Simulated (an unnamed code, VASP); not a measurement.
## One calculation of Bi2Te3, two programs

```
Te Bi
1.0
     4.36471    0.00000    0.00000
    -2.18236    3.77995    0.00000
     0.00000    0.00000   59.18344
Te Bi
6 4
Direct
  0.00000 0.00000 0.31910
  0.66667 0.33333 0.38216
  0.33333 0.66667 0.44561
  0.66667 0.33333 0.49019
  0.33333 0.66667 0.55364
  0.00000 0.00000 0.61669
  0.33333 0.66667 0.34791
  0.00000 0.00000 0.41633
  0.00000 0.00000 0.51946
  0.66667 0.33333 0.58788
```

Alike in both runs: functional PBEsol; k mesh 9 × 9 × 1; occupations gaussian, width 0.02 eV; no spin polarisation.

The unnamed code relaxed the structure, and its values are those at the end. VASP's run is a single point on that final structure, the one shown.

|  | VASP | unnamed code |
| --- | --- | --- |
| version | VASP 6.6.1 | unnamed code |
| potentials or method | VASP PAW PBE potentials, release 64 (Te, Bi_d), cutoff 400 eV | plane-wave PAW, scalar-relativistic |
| valence electrons in the cell | 96 | 156 |

```csv
,VASP,unnamed code,unnamed code less VASP
gap on the k mesh at the Fermi level (eV),0.52,0.53,+0.015
rms of the force components (eV/Å),0.008,0.000,-0.0079
```

VASP's potentials were made for PBE, not for PBEsol, and the unnamed code warns of the same on its side. VASP's potentials hold 96 valence electrons a cell and the unnamed code's 156, so a difference there can come from the potentials and not from the codes. The unnamed code's warnings: slab cell height set.

Neither program's run includes spin-orbit coupling.

Time and hardware:

- unnamed code: 42 s of wall time on 8 threads of an Intel Xeon 6975P-C (Granite Rapids), started by `dft run input.yaml --threads 8 --pin off --max-ram 30720MiB --backend cpu --events-out ev --progress --plain --runs-dir out`.

Each run was timed once on a shared host, so it is rough. The unnamed code's time covers its whole relaxation, of 6 steps. The unnamed code was a development build.
